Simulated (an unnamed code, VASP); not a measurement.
## Two plane-wave programs on Sn2Te3Se

Contents of INCAR:

```
  PREC = Accurate
  ENCUT = 520
  EDIFF = 1E-7
  ISMEAR = 0
  SIGMA = 0.1
  LREAL = F
  LASPH = T
  NELM = 60
  ALGO = Normal
  ISIF = 2
  LWAVE = F
  LCHARG = F
  GGA = PE
  NBANDS = 35
```

KPOINTS

```
Automatic mesh
0
Gamma
  6 6 2
```

Contents of POSCAR:

```
Sn2Te3Se
1.0
    4.5294473900      0.0000000000      0.0000000000
   -2.2647236900      3.9226165000      0.0000000000
    0.0000000000      0.0000000000     11.0026424000
Sn Te Se
2 3 1
Direct
    0.3333333300      0.6666666700      0.6716859900
    0.6666666700      0.3333333300      0.3283140100
    0.0000000000      0.0000000000      0.5000000000
    0.3333333300      0.6666666700      0.1569260100
    0.6666666700      0.3333333300      0.8430739900
    0.0000000000      0.0000000000      0.0000000000
```

Input for the unnamed code:

```yaml
crystal:
  lattice:
    - [4.52944739, 0.0, 0.0]
    - [-2.26472369, 3.9226165, 0.0]
    - [0.0, 0.0, 11.0026424]
  atoms:
    - { symbol: Sn, position: [0.33333333, 0.66666667, 0.67168599] }
    - { symbol: Sn, position: [0.66666667, 0.33333333, 0.32831401] }
    - { symbol: Te, position: [0.0, 0.0, 0.5] }
    - { symbol: Te, position: [0.33333333, 0.66666667, 0.15692601] }
    - { symbol: Te, position: [0.66666667, 0.33333333, 0.84307399] }
    - { symbol: Se, position: [0.0, 0.0, 0.0] }
basis:
  ecutwfc: 420
kpoints:
  mp_grid: { grid: [6, 6, 2] }
hamiltonian:
  xc: pbe
scf:
  occupations: { method: gaussian, width: 0.1 }
  lower_state_search: "off"
output:
  forces: true
  stress: true
  eigenvalues: true
```

Change from the starting cell: species swapped into the In3SbTe2 type (P-3m1, No. 164).

Alike in both runs: task single point; functional PBE; k mesh 6 × 6 × 2; occupations gaussian, width 0.1 eV; no spin polarisation.

```csv
,VASP,unnamed code
version,VASP 6.6.1,unnamed code
potentials or method,"VASP PAW PBE potentials, release 64 (Sn_d, Te, Se)","scalar-relativistic, plane waves, PAW"
plane-wave cutoff (eV),520,420
valence electrons in the cell,52,92
```

The unnamed code gave:

| Property | Result |
| --- | --- |
| gap on the k mesh at the Fermi level (eV) | none |
| pressure (GPa) | -2.7 |
| traceless stress, the component that is largest in VASP (GPa) | -0.67 |
| rms of the force components (eV/Å) | 0.165 |

Problem. What did VASP give for the same quantities?

Solution. gap on the k mesh at the Fermi level (eV): none; pressure (GPa): -2.7; traceless stress, the component that is largest in VASP (GPa): -0.67; rms of the force components (eV/Å): 0.164.

Atom by atom the forces differ by 0.002 eV/Å (rms over components). A gap of «none» marks a metal or a gap that the smearing closes. With one functional, cell and mesh, what is left measures potentials, basis and numerics. VASP's potentials hold 52 valence electrons a cell and the unnamed code's 92, so a difference there can come from the potentials and not from the codes.

Spin-orbit coupling is off throughout.

Run times:

- unnamed code: 9.7 s of wall time on 1 thread of an Intel Xeon at 2.7 GHz, started by `dft run input.yaml --threads 1 --pin off --max-ram 2560MiB --backend cpu --events-out ev --progress --plain --runs-dir out`.

Each time is that of a single run on a shared host, so it is rough. A time includes anything else that the run computed. The unnamed code was a development build.
